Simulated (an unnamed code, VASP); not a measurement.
**One calculation of K2F, two programs**

```
K F
1.0
     0.00000    4.36534    4.36534
     4.36534    0.00000    4.36534
     4.36534    4.36534    0.00000
K F
4 2
Direct
  0.62500 0.62500 0.62500
  0.12500 0.62500 0.62500
  0.62500 0.12500 0.62500
  0.62500 0.62500 0.12500
  0.00000 0.00000 0.00000
  0.25000 0.25000 0.25000
```

Change from the starting cell: species swapped into the TmCo2 type (Fd-3m, No. 227).

Alike in both runs: task relaxation of cell and atoms; functional PBE; k mesh 4 × 4 × 4; occupations gaussian, width 0.1 eV; no spin polarisation.

|  | VASP | unnamed code |
| --- | --- | --- |
| version | VASP 6.6.1 | unnamed code |
| potentials or method | VASP PAW PBE potentials, release 64 (K_sv, F) | scalar-relativistic, plane waves, PAW |
| plane-wave cutoff (eV) | 600 | 420 |
| valence electrons in the cell | 50 | 50 |

VASP gave:

| Quantity | Value |
| --- | --- |
| gap on the k mesh at the Fermi level, each at its own relaxed structure (eV) | none |
| relaxed volume (Å³/atom) | 42.58 |
| relaxed length of the cell vector where the two differ most in proportion (Å) | 7.122 |

Q: Estimate the unnamed code's values.

A: gap on the k mesh at the Fermi level, each at its own relaxed structure (eV): none; relaxed volume (Å³/atom): 43.85; relaxed length of the cell vector where the two differ most in proportion (Å): 7.193.

A gap of «none» marks a metal or a gap that the smearing closes.

Noted on VASP's run: the volume moved by over 15 %.

Cost of the runs:

- unnamed code: 24 s of wall time on 1 thread of an Arm Neoverse V1, started by `dft run input.yaml --threads 1 --pin off --max-ram 2048MiB --backend cpu --events-out ev --progress --plain --runs-dir out`.

Each run was timed once on a host shared with other jobs, which can slow it. The unnamed code's time covers its whole relaxation, of 7 steps. The unnamed code was a development build.
